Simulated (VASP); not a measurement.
Input of a VASP 6.6.1 run:

Contents of INCAR:

```
  PREC = Accurate
  ENCUT = 520
  EDIFF = 1E-6
  ISMEAR = 0
  SIGMA = 0.1
  LREAL = False
  LASPH = True
  NELM = 120
  ALGO = Normal
  ISIF = 2
  LWAVE = False
  LCHARG = False
  LDIPOL = True
  IDIPOL = 3
  DIPOL = 0.5 0.5 0.431
  GGA = PE
  NBANDS = 30
  GGA_COMPAT = False
  NELMDL = -8
```

The input KPOINTS:

```
Automatic mesh
0
Gamma
  4 4 1
```

POSCAR

```
Mg
1.0
    6.4169352694      0.0000000000      0.0000000000
   -3.2084676347      5.5572289578      0.0000000000
    0.0000000000      0.0000000000     27.4693319389
Mg
16
Direct
    0.3333333333      0.1666666667      0.2912338756
    0.3333333333      0.6666666667      0.2912338756
    0.8333333333      0.1666666667      0.2912338756
    0.8333333333      0.6666666667      0.2912338756
    0.1666666667      0.3333333333      0.3848695946
    0.1666666667      0.8333333333      0.3848695946
    0.6666666667      0.3333333333      0.3848695946
    0.6666666667      0.8333333333      0.3848695946
    0.3326443643      0.1649244133      0.4782632797
    0.3326293249      0.6675824666      0.4782409265
    0.8340623574      0.1669883383      0.4771610619
    0.8357043754      0.6677475597      0.4781586748
    0.1673263447      0.3335649017      0.5705032819
    0.1667255437      0.8332083644      0.5754580708
    0.6678676939      0.3336853105      0.5699180661
    0.6679296933      0.8339104961      0.5698374440
```

Potentials or basis: VASP PAW PBE potentials, release 64 (Mg).

Run with:

```bash
$ cat potpaw_PBE.64/Mg/POTCAR > POTCAR
$ mpirun -np 1 vasp_std > vasp.out
```

**Question.** What does it give for the band gap on the k mesh?

**Answer.** Zero (bands 16 and 17 overlap by 1.14 eV).

**Question.** Predict the largest force.

**Answer.** 0.155 eV/Å.

Forces in eV/Å, atoms in the order of the input:
```
Mg   0.001  0.003  0.017
Mg   0.003 -0.001  0.017
Mg  -0.001  0.000  0.003
Mg  -0.003 -0.001  0.015
Mg   0.014  0.008 -0.007
Mg   0.002  0.001 -0.012
Mg  -0.012  0.006 -0.005
Mg   0.000 -0.014 -0.005
Mg   0.001  0.006 -0.010
Mg   0.006 -0.003 -0.010
Mg  -0.001 -0.001  0.017
Mg  -0.006 -0.004 -0.015
Mg  -0.010 -0.006  0.032
Mg   0.010  0.006 -0.155
Mg   0.005 -0.012  0.057
Mg  -0.009  0.011  0.060
```

The PBE single point behind this (16 atoms in its input) took 21 min of wall time on one MPI rank of Intel Xeon 8259CL. The host was shared, so the time is rough.
